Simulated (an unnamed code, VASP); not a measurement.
# Two plane-wave programs on CdTe

File POSCAR:

```
CdTe
1.0
    0.0000000000      3.2799551162      3.4111533208
    3.2799551162      0.0000000000      3.4111533208
    3.2799551162      3.2799551162      0.0000000000
Cd Te
1 1
Direct
    0.0000000000      0.0000000000      0.0000000000
    0.2500000000      0.2500000000      0.2500000000
```

INCAR.step1

```
SYSTEM = CdTe
ALGO = Normal ; EDIFF = 1E-4
ENCUT = 520 ; GGA = PE
GGA_COMPAT = .FALSE. ; ISMEAR = -1
LASPH = .TRUE. ; LCHARG = .FALSE.
LNONCOLLINEAR = .TRUE. ; LREAL = .FALSE.
LSORBIT = .TRUE. ; LWAVE = .TRUE.
MAGMOM = 0 0 0 0 0 0 ; NBANDS = 30
NELM = 150 ; PREC = Accurate
SIGMA = 0.02
```

The input INCAR.step2:

```
SYSTEM = CdTe
ALGO = Normal ; EDIFF = 1E-7
ENCUT = 520 ; GGA_COMPAT = .FALSE.
ISIF = 2 ; ISMEAR = -1
ISTART = 1 ; LASPH = .TRUE.
LCHARG = .FALSE. ; LMIXTAU = .TRUE.
LNONCOLLINEAR = .TRUE. ; LORBIT = 11
LORBMOM = .TRUE. ; LREAL = .FALSE.
LSORBIT = .TRUE. ; LWAVE = .FALSE.
MAGMOM = 0 0 0 0 0 0 ; METAGGA = R2SCAN
NBANDS = 30 ; NELM = 150
PREC = Accurate ; SIGMA = 0.02
```

KPOINTS

```
k-points
0
G
  6 6 6
  0 0 0
```

Input for the unnamed code:

```yaml
crystal:
  lattice:
    - [0.0, 3.2799551162, 3.4111533208]
    - [3.2799551162, 0.0, 3.4111533208]
    - [3.2799551162, 3.2799551162, 0.0]
  atoms:
    - { symbol: Cd, position: [0.0, 0.0, 0.0] }
    - { symbol: Te, position: [0.25, 0.25, 0.25] }
kpoints:
  mp_grid: { grid: [6, 6, 6] }
  band_path:
    path:
      - [0.0, 0.0, 0.0]
      - [-0.5, -0.5, 0.0]
      - [-0.375, -0.375, 0.25]
      - [-0.375, 0.0, 0.375]
      - [0.0, 0.0, 0.5]
      - [-0.5, -0.25, 0.25]
    npoints: 1
hamiltonian:
  xc: r2scan
scf:
  occupations: { method: fermi_dirac, width: 0.02 }
  n_extra_bands: 8
magnetization:
  noncollinear: true
  spin_orbit: true
output:
  forces: true
  stress: true
  eigenvalues: true
```

Change from the starting cell: uniaxial_z strain +4.0%.

Alike in both runs: task single point; functional r2SCAN; k mesh 6 × 6 × 6; occupations fermi-dirac, width 0.02 eV; non-collinear spin, spin-orbit coupling.

```csv
,VASP,unnamed code
version,VASP 6.6.1,unnamed code
potentials or method,"VASP PAW PBE potentials, release 64 (Cd, Te)","plane waves, PAW"
plane-wave cutoff (eV),520,500
valence electrons in the cell,18,36
```

```csv
,VASP,unnamed code,unnamed code less VASP
pressure (GPa),-1.4,-1.5,-0.11
"traceless stress, the component that is largest in VASP (GPa)",-0.50,-0.50,-0.001
```

VASP's potentials were made for PBE, not for r2SCAN. With one functional, cell and mesh, what is left measures potentials, basis and numerics. VASP's potentials hold 18 valence electrons a cell and the unnamed code's 36, so a difference there can come from the potentials and not from the codes.

Time and hardware:

|  | unnamed code | VASP |
| --- | --- | --- |
| wall time | 19 s | not given |
| run on | 2 threads | 1 core |
| processor | AMD EPYC 7R13 (Zen 3) | Intel Xeon 6975P-C (Granite Rapids) |
| GPUs | 1 NVIDIA H100 GPU | none |
| launch command | not recorded | `mpirun -np 1 vasp_ncl > vasp.out` |

Each run was timed once on a host shared with other jobs, which can slow it. A run may also have computed things that aren't shown. The unnamed code was a development build.
